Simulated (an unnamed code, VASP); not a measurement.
**Two plane-wave programs on LiIn**

```xyz
4
Lattice="4.4808 0.0000 0.0000 0.0000 4.4808 0.0000 0.0000 0.0000 4.2969" Properties=species:S:1:pos:R:3 pbc="T T T"
Li    0.0000    2.2404    2.1484
Li    2.2404    0.0000    2.1484
In    0.0000    0.0000    0.0000
In    2.2404    2.2404    0.0000
```

Alike in both runs: task single point; functional r2SCAN; k mesh 4 × 4 × 4; no spin polarisation.

|  | VASP | unnamed code |
| --- | --- | --- |
| version | VASP 6.6.1 | unnamed code |
| potentials or method | VASP PAW PBE potentials, release 64 (Li_sv, In_d) | PAW plane waves |
| plane-wave cutoff (eV) | 830 | 500 |
| occupations | fermi-dirac, width 0.1 eV | fermi-dirac |
| valence electrons in the cell | 32 | 32 |

```csv
,VASP,unnamed code,unnamed code less VASP
gap on the k mesh at the Fermi level (eV),none,none,-
pressure (GPa),-2.2,-2.1,+0.17
"traceless stress, the component that is largest in VASP (GPa)",-1.10,-0.98,+0.120
```

VASP's potentials were made for PBE, not for r2SCAN. A gap of «none» marks a metal or a gap that the smearing closes.

The k mesh is coarse, so the values compare programs but aren't converged.

Run times:

- unnamed code: 5 s of wall time on 1 thread of an Arm Neoverse V2, started by `dft run input.yaml --threads 1 --pin off --max-ram 2560MiB --backend cpu --events-out ev --progress --plain --runs-dir out`.

Each run was timed once on a host shared with other jobs, which can slow it. A time includes anything else that the run computed. The unnamed code was a development build. These times show the scale of the cost.
